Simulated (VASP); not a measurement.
Here is a VASP 6.6.1 calculation.

INCAR

```
SYSTEM = SiS2
  PREC = Accurate
  ENCUT = 500
  EDIFF = 1E-6
  ISMEAR = 0
  SIGMA = 0.02
  LREAL = .FALSE.
  LASPH = .TRUE.
  NELM = 120
  ALGO = Normal
  ISIF = 2
  LWAVE = .FALSE.
  LCHARG = .TRUE.
  GGA = PS
  LELF = .TRUE.
  LVHAR = .TRUE.
  NBANDS = 25
  GGA_COMPAT = .FALSE.
```

KPOINTS

```
Automatic mesh
0
G
  6 6 6
  0 0 0
```

POSCAR

```
SiS2
1.0
   -2.7100000000      2.7100000000      4.3590000000
    2.7100000000     -2.7100000000      4.3590000000
    2.7100000000      2.7100000000     -4.3590000000
Si S
2 4
Direct
    0.0000000000      0.0000000000      0.0000000000
    0.7500000000      0.2500000000      0.5000000000
    0.3750000000      0.3549667097      0.4799667097
    0.6450332903      0.1250000000      0.0200332903
    0.8750000000      0.8950332903      0.5200332903
    0.1049667097      0.6250000000      0.9799667097
```

Potentials or basis: VASP PAW PBE potentials, release 64 (Si, S).

Run with:

```bash
$ cat potpaw_PBE.64/Si/POTCAR potpaw_PBE.64/S/POTCAR > POTCAR
$ mpirun -np 1 vasp_std > vasp.out
```

(1) Estimate the pressure.

(2) What does it give for the band gap on the k mesh?

(3) Estimate the largest force.

## Answers

(1) 0.2 GPa.

(2) 2.81 eV (least direct gap 2.91 eV).

(3) 0.012 eV/Å.

Caveat: the PAW data sets were made with another functional, which shifts forces and pressure a little.

Time and hardware: the PBEsol single point behind this (6 atoms in its input) took 2.8 min of wall time on one MPI rank of AMD EPYC 7R13. The host was shared with other jobs, which can slow a run.
